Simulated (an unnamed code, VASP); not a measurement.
**Re2Sb in VASP and in the unnamed code**

```
CELL_PARAMETERS angstrom
2.94982 0.00000 0.00000
0.00000 7.70088 0.00000
0.00000 0.00000 4.46598
ATOMIC_POSITIONS crystal
Re 0.27850 0.83561 0.50000
Re 0.77850 0.66439 0.00000
Re 0.72150 0.16439 0.50000
Re 0.22150 0.33561 0.00000
Sb 0.50000 0.50000 0.50000
Sb 0.00000 0.00000 0.00000
```

Alike in both runs: functional PBE; k mesh 6 × 2 × 4; occupations gaussian, width 0.1 eV; no spin polarisation.

The unnamed code relaxed the structure, and its values are those at the end. VASP's run is a single point on that final structure, the one shown.

|  | VASP | unnamed code |
| --- | --- | --- |
| version | VASP 6.6.1 | unnamed code |
| potentials or method | VASP PAW PBE potentials, release 64 (Re, Sb) | scalar-relativistic, plane waves, PAW |
| plane-wave cutoff (eV) | 520 | 420 |
| valence electrons in the cell | 38 | 90 |

```csv
,VASP,unnamed code,unnamed code less VASP
gap on the k mesh at the Fermi level (eV),none,none,-
pressure (GPa),-0.1,0.0,+0.11
rms of the force components (eV/Å),0.005,0.004,-0.0010
```

A gap of «none» marks a metal or a gap that the smearing closes. The functional is the same, so the differences come from potentials, cutoffs and numerics. VASP's potentials hold 38 valence electrons a cell and the unnamed code's 90, so a difference there can come from the potentials and not from the codes.

The k mesh is coarse, so the values compare programs but aren't converged. Neither program's run includes spin-orbit coupling.

Cost of the runs:

|  | VASP | unnamed code |
| --- | --- | --- |
| wall time | not given | 66 s |
| run on | 1 core | 1 thread |
| processor | virtual AMD Turin | Arm Neoverse N1 |
| launch command | `mpirun -np 1 vasp_std > vasp.out` | `dft run input.yaml --threads 1 --pin off --max-ram 2560MiB --backend cpu --events-out ev --progress --plain --runs-dir out` |

Each time is that of a single run on a shared host, so it is rough. The unnamed code's time covers its whole relaxation, of 5 steps. The unnamed code was a development build. These times show the scale of the cost.
